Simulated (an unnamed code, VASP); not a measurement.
# K2Be: VASP beside the unnamed code

The input INCAR:

```
SYSTEM = K2Be
PREC = Accurate
ENCUT = 600
EDIFF = 1E-6
ISMEAR = 0
SIGMA = 0.1
LREAL = .False.
LASPH = .True.
NELM = 80
ALGO = Normal
ISIF = 3
LWAVE = .False.
LCHARG = .False.
GGA = PE
IBRION = 2
NSW = 90
EDIFFG = -0.04
```

KPOINTS

```
Automatic mesh
0
Gamma
  6 6 6
  0 0 0
```

File POSCAR:

```
K2Be
1.0
   -1.9957641100      1.9957641100      4.8958588323
    1.9957641100     -1.9957641100      4.8958588323
    1.9957641100      1.9957641100     -4.8958588323
K Be
2 1
Direct
    0.6650000000      0.6650000000      0.0000000000
    0.3350000000      0.3350000000      0.0000000000
    0.0000000000      0.0000000000      0.0000000000
```

Input for the unnamed code:

```yaml
crystal:
  lattice:
    - [-1.99576411, 1.99576411, 4.8958588323]
    - [1.99576411, -1.99576411, 4.8958588323]
    - [1.99576411, 1.99576411, -4.8958588323]
  atoms:
    - { symbol: K, position: [0.665, 0.665, 0.0] }
    - { symbol: K, position: [0.335, 0.335, 0.0] }
    - { symbol: Be, position: [0.0, 0.0, 0.0] }
basis:
  ecutwfc: 420
kpoints:
  mp_grid: { grid: [6, 6, 6] }
hamiltonian:
  xc: pbe
scf:
  occupations: { method: gaussian, width: 0.1 }
  lower_state_search: "off"
output:
  forces: true
  stress: true
  eigenvalues: true
relax:
  adjacent_minimum: "off"
  f_tol: 0.04
  max_steps: 70
  cell: { stress_tol: 0.4 }
```

Alike in both runs: task relaxation of cell and atoms; functional PBE; k mesh 6 × 6 × 6; occupations gaussian, width 0.1 eV; no spin polarisation.

```csv
,VASP,unnamed code
version,VASP 6.6.1,unnamed code
potentials or method,"VASP PAW PBE potentials, release 64 (K_sv, Be), cutoff 600 eV","scalar-relativistic, plane waves, PAW"
valence electrons in the cell,20,20
```

|  | VASP | unnamed code | unnamed code less VASP |
| --- | --- | --- | --- |
| gap on the k mesh at the Fermi level, each at its own relaxed structure (eV) | none | none | - |
| relaxed volume (Å³/atom) | 44.47 | 42.37 | -2.100 |
| relaxed cell length with the largest relative difference (Å) | 8.206 | 7.533 | -0.6738 |

A gap of «none» marks a metal or a gap that the smearing closes. One of these differences is far larger than is usual between the two programs; its cause wasn't traced.

The k mesh is coarse, so the values compare programs but aren't converged. Noted on VASP's run: the volume moved by over 15 %.

Run times:

- unnamed code: 16 s of wall time on 1 thread of an Intel Xeon 6975P-C (Granite Rapids), started by `dft run input.yaml --threads 1 --pin off --max-ram 2560MiB --backend cpu --events-out ev --progress --plain --runs-dir out`.

Each time is that of a single run on a shared host, so it is rough. The unnamed code's time covers its whole relaxation, of 14 steps. The unnamed code was a development build. These times show the scale of the cost.
